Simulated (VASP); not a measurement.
# CaF2 (Fm-3m) in VASP: a series of runs

The runs below take CaF2 through elastic constants, with r2SCAN.

Program: VASP 6.6.1. These are calculated values, not measurements. Logs are shortened: lines on timing, memory, paths and dates and some standing lists are left out, and cuts for length are marked.

### 1 The cell of the first run

Symmetry: Fm-3m, No. 225, cubic system. Conventional cell: a = 5.366 Å, b = 5.366 Å, c = 5.366 Å, α = 90.00°, β = 90.00°, γ = 90.00°. Ca (site symmetry m-3m) has 8 F at 2.32 Å within 3.1 Å. Within 3.1 Å of F (site symmetry -43m) lie 4 Ca at 2.32 Å and 6 F at 2.68 Å.

### 2 Elastic constants, r2SCAN

Contents of INCAR:

```
PREC = Accurate
ENCUT = 660
EDIFF = 1E-8
ISMEAR = 0
SIGMA = 0.01
LREAL = False
LASPH = True
NELM = 120
ALGO = Normal
ISIF = 3
LWAVE = False
LCHARG = False
METAGGA = R2SCAN
LMIXTAU = True
NBANDS = 19
IBRION = 6
NFREE = 2
POTIM = 0.015
NSW = 1
GGA_COMPAT = False
KPAR = 4
```

Contents of KPOINTS:

```
regular mesh
0
Gamma
  8 8 8
```

Contents of POSCAR:

```
CaF2
1.0
    0.0000000000      2.6829050173      2.6829050173
    2.6829050173      0.0000000000      2.6829050173
    2.6829050173      2.6829050173      0.0000000000
Ca F
1 2
Direct
    0.0000000000      0.0000000000      0.0000000000
    0.2500000000      0.2500000000      0.2500000000
    0.7500000000      0.7500000000      0.7500000000
```

Potentials or basis: VASP PAW PBE potentials, release 64 (Ca_sv, F).

On the command line:

```sh
$ cat potpaw_PBE.64/Ca_sv/POTCAR potpaw_PBE.64/F/POTCAR > POTCAR
$ mpirun -np 4 vasp_std > vasp.out
```

OUTCAR:

```text
PREC = Accurate
   ENCUT = 660
   EDIFF = 1E-8
   ISMEAR = 0
   LREAL = False
   LASPH = True
   NELM = 120
   ISIF = 3
   METAGGA = R2SCAN
   IBRION = 6
   NFREE = 2
   POTIM = 0.015
   NSW = 1

 ion  position               nearest neighbor table
   1  0.000  0.000  0.000-   2 2.32   3 2.32   3 2.32   3 2.32   3 2.32   2 2.32   2 2.32   2 2.32

   2  0.250  0.250  0.250-   1 2.32   1 2.32   1 2.32   1 2.32
   3  0.750  0.750  0.750-   1 2.32   1 2.32   1 2.32   1 2.32

  LATTYP: Found a face centered cubic cell.
 ALAT       =     5.3658100346

  Lattice vectors:

 A1 = (   0.0000000000,   2.6829050173,   2.6829050173)
 A2 = (   2.6829050173,   0.0000000000,   2.6829050173)
 A3 = (   2.6829050173,   2.6829050173,   0.0000000000)

Analysis of symmetry for initial positions (statically):
=====================================================================
 Subroutine PRICEL returns:
 Original cell was already a primitive cell.

 Routine SETGRP: Setting up the symmetry group for a
 face centered cubic supercell.

 Subroutine GETGRP returns: Found 48 space group operations
 (whereof 48 operations were pure point group operations)
 out of a pool of 48 trial point group operations.

The static configuration has the point symmetry O_h .

Analysis of symmetry for dynamics (positions and initial velocities):
=====================================================================
 Subroutine PRICEL returns:
 Original cell was already a primitive cell.

 Routine SETGRP: Setting up the symmetry group for a
 face centered cubic supercell.

 Subroutine GETGRP returns: Found 48 space group operations
 (whereof 48 operations were pure point group operations)
 out of a pool of 48 trial point group operations.

The dynamic configuration has the point symmetry O_h .

 Subroutine INISYM returns: Found 48 space group operations
 (whereof 48 operations are pure point group operations),
 and found     1 'primitive' translations

----------------------------------------------------------------------------------------

                                     Primitive cell

  volume of cell :      38.6230

  direct lattice vectors                    reciprocal lattice vectors
     0.000000000  2.682905017  2.682905017    -0.186365151  0.186365151  0.186365151
     2.682905017  0.000000000  2.682905017     0.186365151 -0.186365151  0.186365151
     2.682905017  2.682905017  0.000000000     0.186365151  0.186365151 -0.186365151

  length of vectors
     3.794200662  3.794200662  3.794200662     0.322793911  0.322793911  0.322793911

  position of ions in fractional coordinates (direct lattice)
     0.000000000  0.000000000  0.000000000
     0.250000000  0.250000000  0.250000000
     0.750000000  0.750000000  0.750000000

  ion indices of the primitive-cell ions
   primitive index   ion index
                 1           1
                 2           2
                 3           3

----------------------------------------------------------------------------------------

 KPOINTS: regular mesh

[... 109 lines left out ...]

 Free energy of the ion-electron system (eV)
  ---------------------------------------------------
  ext. energy  EPLUGINS =         0.00000000
  ---------------------------------------------------
  free energy    TOTEN  =       -25.92949580 eV

  energy without entropy =      -25.92949580  energy(sigma->0) =      -25.92949580

------------------------ aborting loop because EDIFF is reached ----------------------------------------

  FORCE on cell =-STRESS in cart. coord.  units (eV):
  Direction    XX          YY          ZZ          XY          YZ          ZX
  --------------------------------------------------------------------------------------
  -------------------------------------------------------------------------------------
  Total        1.0992605      1.0992605      1.0992605      0.0000000     -0.0000000      0.0000000
  in kB       45.6000502     45.6000502     45.6000502      0.0000000     -0.0000000      0.0000000
  external PRESSURE =      45.6000502 kB  Pullay stress =       0.0000000 kB
[... 92 lines left out ...]
  FREE ENERGIE OF THE ION-ELECTRON SYSTEM (eV)
  ---------------------------------------------------
  free  energy   TOTEN  =       -25.9075493491 eV

  energy  without entropy=      -25.9075493491  energy(sigma->0) =      -25.90754935

[... ionic steps 4 to 14 ...]

--------------------------------------- Ionic step       15  -------------------------------------------

 number of electron      23.9999995 magnetization

------------------------ aborting loop because EDIFF is reached ----------------------------------------
[... 69 lines left out ...]
--------------------------------------- Ionic step       17  -------------------------------------------

 number of electron      23.9999995 magnetization

 Free energy of the ion-electron system (eV)
  ---------------------------------------------------
  ext. energy  EPLUGINS =         0.00000000
  ---------------------------------------------------
  free energy    TOTEN  =       -25.92882847 eV

  energy without entropy =      -25.92882847  energy(sigma->0) =      -25.92882847

 E-fermi :  -1.1752     XC(G=0): -10.5334

 val. band max:       -1.2566009722   @ k =   0.0000   0.5000   0.5000
 cond. band min:       7.0153931652   @ k =   0.0000   0.0000   0.0000
 fundamental gap:      8.2719941374
 Fermi energy:        -1.1752240687

 k-point     1 :       0.0000    0.0000    0.0000
  band No.  band energies     occupation
      1     -38.2435      2.00000
      2     -22.4525      2.00000
      3     -21.6223      2.00000
      4     -18.3059      2.00000
      5     -18.3054      2.00000
      6     -18.3051      2.00000
[... 505 lines left out ...]
      6     -17.9269      2.00000
[... 11 lines left out ...]
     18      12.3308      0.00000
     19      14.7111      0.00000

 [... further k-points ...]

------------------------ aborting loop because EDIFF is reached ----------------------------------------

  FORCE on cell =-STRESS in cart. coord.  units (eV):
  Direction    XX          YY          ZZ          XY          YZ          ZX
  --------------------------------------------------------------------------------------
  -------------------------------------------------------------------------------------
  Total        1.1021226      1.1009393      1.1009393      0.0000000      0.0648971      0.0000000
  in kB       45.7187764     45.6696898     45.6696898      0.0000000      2.6920926      0.0000000
  external PRESSURE =      45.6860520 kB  Pullay stress =       0.0000000 kB
[... 18 lines left out ...]
  FREE ENERGIE OF THE ION-ELECTRON SYSTEM (eV)
  ---------------------------------------------------
  free  energy   TOTEN  =       -25.9288284721 eV

  energy  without entropy=      -25.9288284721  energy(sigma->0) =      -25.92882847

 INTERNAL STRAIN TENSORS FROM STRAINED CELLS
 ============================================

 INTERNAL STRAIN TENSOR FOR ION    1 for displacements in x,y,z  (eV/Angst):
          X           Y           Z          XY          YZ          ZX
  --------------------------------------------------------------------------------
  x     0.00000     0.00000     0.00000     0.00000    -0.00000    -0.00000
  y     0.00000     0.00000    -0.00000    -0.00000     0.00000     0.00000
  z    -0.00000     0.00000    -0.00000    -0.00000    -0.00000     0.00000

 INTERNAL STRAIN TENSORS FROM DISPLACED ATOMS
 ============================================

 INTERNAL STRAIN TENSOR FOR ION    1 for displacements in x,y,z  (eV/Angst):
          X           Y           Z          XY          YZ          ZX
  --------------------------------------------------------------------------------
  x     0.00000     0.00000     0.00000     0.00000     0.00000     0.00000
  y     0.00000     0.00000     0.00000     0.00000     0.00000     0.00000
  z     0.00000     0.00000     0.00000     0.00000     0.00000     0.00000

 INTERNAL STRAIN TENSOR FOR ION    3 for displacements in x,y,z  (eV/Angst):
          X           Y           Z          XY          YZ          ZX
  --------------------------------------------------------------------------------
  x     0.00000     0.00000     0.00000     0.00000     4.32610     0.00000
  y    -0.00000     0.00000    -0.00000     0.00000     0.00000     4.32610
  z     0.00000     0.00000     0.00000     4.32610     0.00000     0.00000

 Eigenvectors and eigenvalues of the dynamical matrix
 ----------------------------------------------------

   1 f  =   10.601155 THz    66.609023 2PiTHz  353.616476 cm-1    43.842836 meV
             X         Y         Z           dx          dy          dz
      0.000000  0.000000  0.000000    -0.000000   -0.000000   -0.000000
      1.341453  1.341453  1.341453     0.450038   -0.540367   -0.073954
      4.024358  4.024358  4.024358    -0.450038    0.540367    0.073954
[... 43 lines left out ...]
   9 f/i=    0.017579 THz     0.110453 2PiTHz    0.586379 cm-1     0.072702 meV
             X         Y         Z           dx          dy          dz
      0.000000  0.000000  0.000000     0.671314    0.254015    0.008919
      1.341453  1.341453  1.341453     0.460412    0.174213    0.006117
      4.024358  4.024358  4.024358     0.460412    0.174213    0.006117

--------------------------------------------------------------------------------------------------------

 ELASTIC MODULI CONTR FROM IONIC RELAXATION (kBar)
 Direction    XX          YY          ZZ          XY          YZ          ZX
 --------------------------------------------------------------------------------
 XX          -0.0000     -0.0000     -0.0000      0.0000     -0.0000      0.0000
 YY          -0.0000     -0.0000     -0.0000      0.0000     -0.0000     -0.0000
 ZZ          -0.0000     -0.0000     -0.0000     -0.0000     -0.0000      0.0000
 XY           0.0000      0.0000     -0.0000   -177.7356      0.0000     -0.0000
 YZ          -0.0000     -0.0000     -0.0000      0.0000   -177.7356      0.0000
 ZX           0.0000     -0.0000      0.0000     -0.0000      0.0000   -177.7356
 --------------------------------------------------------------------------------

 TOTAL ELASTIC MODULI (kBar)
 Direction    XX          YY          ZZ          XY          YZ          ZX
 --------------------------------------------------------------------------------
 XX        1923.6804    643.2967    643.2967     -0.0000      0.0000     -0.0000
 YY         643.2967   1923.6804    643.2967     -0.0000     -0.0000     -0.0000
 ZZ         643.2967    643.2967   1923.6804      0.0000      0.0000      0.0000
 XY          -0.0000     -0.0000      0.0000    409.2961      0.0000     -0.0000
 YZ           0.0000     -0.0000      0.0000      0.0000    409.2961      0.0000
 ZX          -0.0000     -0.0000      0.0000     -0.0000      0.0000    409.2961
 --------------------------------------------------------------------------------
```

It took 18 min on 4 MPI ranks of Intel Xeon Platinum 8259CL at 2.50GHz (Skylake/Cascade Lake), shared host; peak memory 0.4 GiB.

What came out:

| Property | Result |
| --- | --- |
| Elastic constants C11, C12, C44 | 197, 69, 41 GPa |
| Voigt bulk modulus | 112 GPa |
| Highest phonon frequency at Γ, LO-TO splitting left out | 354 cm⁻¹ |

Phonon frequencies in cm⁻¹ (negative: imaginary):
| q point | frequencies |
| --- | --- |
| (0.000, 0.000, 0.000) | -1 -1 -1 303 303 303 354 354 354 |

Elastic tensor in Voigt notation (GPa, in the Cartesian axes of the cell as first typed):
```
197  69  69   0   0   0
 69 197  69   0   0   0
 69  69 197   0   0   0
  0   0   0  41   0   0
  0   0   0   0  41   0
  0   0   0   0   0  41
```

Clamped-ion elastic tensor (GPa):
```
197  69  69   0   0   0
 69 197  69   0   0   0
 69  69 197   0   0   0
  0   0   0  59   0   0
  0   0   0   0  59   0
  0   0   0   0   0  59
```

On the elastic constants: the cell is under a pressure of 4.6 GPa, the mean of the first three numbers on OUTCAR's first "in kB" line. By convention, VASP's IBRION = 6 tables give the curvature of the energy in logarithmic strain, while the moduli and stability follow from the slopes of stress against strain. In a stressed cell the two differ by the pressure in the nine constants of the upper-left block (C11, C12, …, C33). So 4.6 GPa was added to those nine, and the others, such as C44, are unchanged. That makes C11 197 GPa in place of 192, and the Voigt bulk modulus 112 GPa in place of 107. The table in the OUTCAR excerpt is as VASP printed it.

Caveat: the cell is under stress, which shifts elastic constants; the PAW data sets were made with another functional, which shifts forces and pressure a little.

### 3 Elastic constants, r2SCAN

This run uses another cell than the first one, of 11.82 Å³/atom.

Contents of INCAR:

```
PREC = Accurate ; ENCUT = 660
EDIFF = 1E-8 ; ISMEAR = 0
SIGMA = 0.01 ; LREAL = F
LASPH = T ; NELM = 120
ALGO = Normal ; ISIF = 3
LWAVE = F ; LCHARG = F
METAGGA = R2SCAN ; LMIXTAU = T
NBANDS = 19 ; IBRION = 6
NFREE = 2 ; POTIM = 0.015
NSW = 1 ; GGA_COMPAT = F
KPAR = 4
```

Contents of KPOINTS:

```
Automatic mesh
0
Gamma
  8 8 8
```

Contents of POSCAR:

```
CaF2
1.0
    0.0000000000      2.6076524926      2.6076524926
    2.6076524926      0.0000000000      2.6076524926
    2.6076524926      2.6076524926      0.0000000000
Ca F
1 2
Direct
    0.0000000000      0.0000000000      0.0000000000
    0.2500000000      0.2500000000      0.2500000000
    0.7500000000      0.7500000000      0.7500000000
```

Potentials or basis: VASP PAW PBE potentials, release 64 (Ca_sv, F).

On the command line:

```sh
$ cat potpaw_PBE.64/Ca_sv/POTCAR potpaw_PBE.64/F/POTCAR > POTCAR
$ mpirun -np 4 vasp_std > vasp.out
```

OUTCAR:

```text
PREC = Accurate
   ENCUT = 660
   EDIFF = 1E-8
   ISMEAR = 0
   LREAL = F
   LASPH = T
   NELM = 120
   ISIF = 3
   METAGGA = R2SCAN
   IBRION = 6
   NFREE = 2
   POTIM = 0.015
   NSW = 1

 ion  position               nearest neighbor table
   1  0.000  0.000  0.000-   2 2.26   3 2.26   3 2.26   3 2.26   3 2.26   2 2.26   2 2.26   2 2.26

   2  0.250  0.250  0.250-   1 2.26   1 2.26   1 2.26   1 2.26
   3  0.750  0.750  0.750-   1 2.26   1 2.26   1 2.26   1 2.26
[... 988 lines left out ...]
      3.911479  3.911479  3.911479    -0.454818    0.540393    0.033407
[... 43 lines left out ...]
   9 f/i=    0.009104 THz     0.057203 2PiTHz    0.303681 cm-1     0.037652 meV
             X         Y         Z           dx          dy          dz
      0.000000  0.000000  0.000000    -0.069012    0.132138    0.700199
      1.303826  1.303826  1.303826    -0.047593    0.091128    0.482887
      3.911479  3.911479  3.911479    -0.047593    0.091128    0.482887

--------------------------------------------------------------------------------------------------------

 ELASTIC MODULI CONTR FROM IONIC RELAXATION (kBar)
 Direction    XX          YY          ZZ          XY          YZ          ZX
 --------------------------------------------------------------------------------
 XX          -0.0000      0.0000      0.0000      0.0000      0.0000      0.0000
 YY           0.0000     -0.0000     -0.0000     -0.0000     -0.0000      0.0000
 ZZ           0.0000     -0.0000     -0.0000      0.0000     -0.0000      0.0000
 XY           0.0000     -0.0000      0.0000   -383.3085     -0.0000     -0.0000
 YZ           0.0000     -0.0000     -0.0000     -0.0000   -383.3085      0.0000
 ZX           0.0000      0.0000      0.0000     -0.0000      0.0000   -383.3085
 --------------------------------------------------------------------------------

 TOTAL ELASTIC MODULI (kBar)
 Direction    XX          YY          ZZ          XY          YZ          ZX
 --------------------------------------------------------------------------------
 XX        2361.7267    969.3020    969.3020      0.0000      0.0000      0.0000
 YY         969.3020   2361.7267    969.3020      0.0000      0.0000      0.0000
 ZZ         969.3020    969.3020   2361.7267      0.0000     -0.0000     -0.0000
 XY           0.0000      0.0000      0.0000    476.5953     -0.0000     -0.0000
 YZ           0.0000      0.0000     -0.0000     -0.0000    476.5953      0.0000
 ZX           0.0000      0.0000     -0.0000     -0.0000      0.0000    476.5953
 --------------------------------------------------------------------------------
```

OSZICAR:

```text
N       E                     dE             d eps       ncg     rms          rms(c)
DAV:   1     0.239863027422E+03    0.23986E+03   -0.16022E+04  1102   0.161E+03
DAV:   2    -0.198998533761E+02   -0.25976E+03   -0.24909E+03  1302   0.402E+02
DAV:   3    -0.331017026279E+02   -0.13202E+02   -0.13137E+02  1252   0.955E+01
[... 280 lines left out ...]
DAV:   9    -0.257229328736E+02   -0.50599E-05   -0.20958E-06  3673   0.167E-02    0.687E-04
DAV:  10    -0.257229331144E+02   -0.24073E-06   -0.41044E-07  3775   0.685E-03    0.640E-04
DAV:  11    -0.257229332009E+02   -0.86542E-07   -0.79514E-08  3853   0.343E-03    0.284E-04
DAV:  12    -0.257229332187E+02   -0.17768E-07   -0.27389E-08  3740   0.206E-03    0.220E-04
DAV:  13    -0.257229332342E+02   -0.15527E-07   -0.12400E-08  2922   0.148E-03    0.109E-04
DAV:  14    -0.257229332336E+02    0.59208E-09   -0.12435E-09  2111   0.350E-04
  17 F= -.25722933E+02 E0= -.25722933E+02  d E =-.131429E-17
```

stdout:

```text
POSCAR found type information on POSCAR CaF
 POSCAR found :  2 types and       3 ions
 scaLAPACK will be used
 -----------------------------------------------------------------------------
|                                                                             |
|                                                                             |
|     You enforced a specific xc type in the INCAR file but a different       |
|     I HOPE YOU KNOW WHAT YOU ARE DOING!                                     |
[... 32 lines left out ...]
 Finite differences progress:
 bond charge predicted
 Finite differences progress:
 bond charge predicted
 Finite differences progress:
 bond charge predicted
 Finite differences progress:
 bond charge predicted
 Finite differences progress:
 bond charge predicted
 Finite differences progress:
 bond charge predicted
 Finite differences progress:
```

Wall time 27 min (4 MPI ranks of Intel Xeon Platinum 8259CL at 2.50GHz (Skylake/Cascade Lake), shared host); peak memory 0.37 GiB.

What came out:

```
Elastic constants C11, C12, C44                         : 252, 113, 48 GPa
Voigt bulk modulus                                      : 159 GPa
Highest phonon frequency at Γ, LO-TO splitting left out : 404 cm⁻¹
```

Phonon frequencies in cm⁻¹ (negative: imaginary):
| q point | frequencies |
| --- | --- |
| (0.000, 0.000, 0.000) | 0 0 0 365 365 365 404 404 404 |

Elastic tensor in Voigt notation (GPa, in the Cartesian axes of the cell as first typed):
```
252 113 113   0   0   0
113 252 113   0   0   0
113 113 252   0   0   0
  0   0   0  48   0   0
  0   0   0   0  48   0
  0   0   0   0   0  48
```

Clamped-ion elastic tensor (GPa):
```
252 113 113   0   0   0
113 252 113   0   0   0
113 113 252   0   0   0
  0   0   0  86   0   0
  0   0   0   0  86   0
  0   0   0   0   0  86
```

On the elastic constants: here the cell is under a pressure of 16.0 GPa, so 16.0 GPa was added to the nine constants of the upper-left block (C11, C12, …, C33). That makes C11 252 GPa in place of 236, and the Voigt bulk modulus 159 GPa in place of 143. The table in the OUTCAR excerpt is as VASP printed it.

Caveat: the cell is under stress, which shifts elastic constants; the PAW data sets were made with another functional, which shifts forces and pressure a little.
